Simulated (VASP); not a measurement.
Set up this calculation in VASP 6.6.1, as the native input.

| Property | Result |
| --- | --- |
| Task | single point |
| Functional | PBE |
| Dispersion | D3(BJ) |
| Potentials or basis | VASP PAW PBE potentials, release 64 (C) |
| Cutoff | 520 eV |
| k mesh | 21 × 21 × 1 |
| Occupations | gaussian, width 0.1 eV |
| Spin | no spin polarisation |
| Dipole correction | yes |
| Further INCAR settings | ALGO = Normal; EDIFF = 1e-06; NBANDS = 11; NELMDL = -8 |

The structure of C lies in POSCAR:

```
C
1.0
    2.4090000000      0.0000000000      0.0000000000
   -1.2045000000      2.0862551977      0.0000000000
    0.0000000000      0.0000000000     28.0000000000
C
2
Direct
    0.3333333333      0.6666666667      0.5101964286
    0.6666666667      0.3333333333      0.4898035714
```

These files were run (other wordings do the same):

INCAR

```
  PREC = Accurate
  ENCUT = 520
  EDIFF = 1E-6
  ISMEAR = 0
  SIGMA = 0.1
  LREAL = False
  LASPH = True
  NELM = 120
  ALGO = Normal
  ISIF = 2
  LWAVE = False
  LCHARG = False
  LDIPOL = True
  IDIPOL = 3
  DIPOL = 0.5 0.5 0.500
  GGA = PE
  IVDW = 12
  NBANDS = 11
  GGA_COMPAT = False
  NELMDL = -8
```

KPOINTS

```
Automatic mesh
0
Gamma
  21 21 1
```

Potentials or basis: VASP PAW PBE potentials, release 64 (C).

Run with:

```sh
$ cat potpaw_PBE.64/C/POTCAR > POTCAR
$ mpirun -np 1 vasp_std > vasp.out
```

It gave:

* Largest force: 9.875 eV/Å
* Band gap on the k mesh: zero (bands 4 and 5 overlap by 0.20 eV)
* Dispersion energy per atom: -0.088 eV

Run time: 4.2 min on 1 thread of Intel Xeon 8481C (shared host), peak memory 0.27 GiB.
